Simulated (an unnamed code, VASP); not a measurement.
One calculation of SnSe, two programs

```
CELL_PARAMETERS angstrom
4.22201 0.00000 0.00000
0.00000 4.22201 0.00000
0.00000 0.00000 5.97110
ATOMIC_POSITIONS crystal
Sn 0.50000 0.00000 0.19013
Sn 0.00000 0.50000 0.80987
Se 0.50000 0.00000 0.74994
Se 0.00000 0.50000 0.25006
```

Alike in both runs: task single point; functional PBE; dispersion D3(BJ); k mesh 8 × 8 × 6; occupations gaussian, width 0.03 eV; no spin polarisation.

```csv
,VASP,unnamed code
version,VASP 6.6.1,unnamed code
potentials or method,"VASP PAW PBE potentials, release 64 (Sn_d, Se)","scalar-relativistic, plane waves, PAW"
plane-wave cutoff (eV),520,420
valence electrons in the cell,40,60
```

|  | VASP | unnamed code | unnamed code less VASP |
| --- | --- | --- | --- |
| gap on the k mesh at the Fermi level (eV) | 0.43 | 0.44 | +0.006 |
| least direct gap on the mesh (eV) | 0.62 | 0.62 | 0.000 |
| pressure (GPa) | 3.2 | 3.1 | -0.04 |
| traceless stress, the component that is largest in VASP (GPa) | 3.63 | 3.58 | -0.049 |
| rms of the force components (eV/Å) | 0.560 | 0.551 | -0.0094 |

Atom by atom the forces differ by 0.010 eV/Å (rms over components). VASP's potentials hold 40 valence electrons a cell and the unnamed code's 60, so a difference there can come from the potentials and not from the codes.

Run times:

- unnamed code: 14 s of wall time on 1 thread of an Arm Neoverse V1, started by `dft run input.yaml --threads 1 --pin off --max-ram 2048MiB --backend cpu --events-out ev --progress --plain --runs-dir out`.

Each run was timed once on a host shared with other jobs, which can slow it. A time includes anything else that the run computed. The unnamed code was a development build.
